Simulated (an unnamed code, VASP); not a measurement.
**One calculation of KFeAs, two programs**

```
K As Fe
1.0
     3.80636    0.00000    0.00000
    -1.90318    3.29641    0.00000
     0.00000    0.00000   11.91575
K As Fe
2 2 2
Direct
  0.33330 0.66670 0.00000
  0.66660 0.33330 0.50000
  0.33330 0.66670 0.67090
  0.66660 0.33330 0.17090
  0.00000 0.00000 0.27420
  0.00000 0.00000 0.77420
```

Alike in both runs: task single point; functional PBEsol; k mesh 6 × 6 × 2; occupations fermi-dirac, width 0.0158 eV; no spin polarisation.

|  | VASP | unnamed code |
| --- | --- | --- |
| version | VASP 6.6.1 | unnamed code |
| potentials or method | VASP PAW PBE potentials, release 64 (K_sv, As, Fe) | PAW plane waves |
| plane-wave cutoff (eV) | 600 | 420 |
| valence electrons in the cell | 44 | 80 |

```csv
,VASP,unnamed code,unnamed code less VASP
pressure (GPa),-6.5,-6.7,-0.19
"traceless stress, the component that is largest in VASP (GPa)",2.04,2.03,-0.007
rms of the force components (eV/Å),1.586,1.591,+0.0048
```

VASP's potentials were made for PBE, not for PBEsol. Atom by atom the forces differ by 0.011 eV/Å (rms over components). VASP's potentials hold 44 valence electrons a cell and the unnamed code's 80, so a difference there can come from the potentials and not from the codes.

Run times:

|  | VASP | unnamed code |
| --- | --- | --- |
| wall time | not given | 29 s |
| run on | 1 core | 1 thread |
| processor | Intel Xeon 8259CL | AMD EPYC 7R43 (Zen 3) |
| launch command | `mpirun -np 1 vasp_std > vasp.out` | `dft run input.yaml --threads 1 --pin off --max-ram 2560MiB --backend cpu --events-out ev --progress --plain --runs-dir out` |

Each time is that of a single run on a host shared with other jobs, which can slow it. A time includes anything else that the run computed. The unnamed code was a development build.
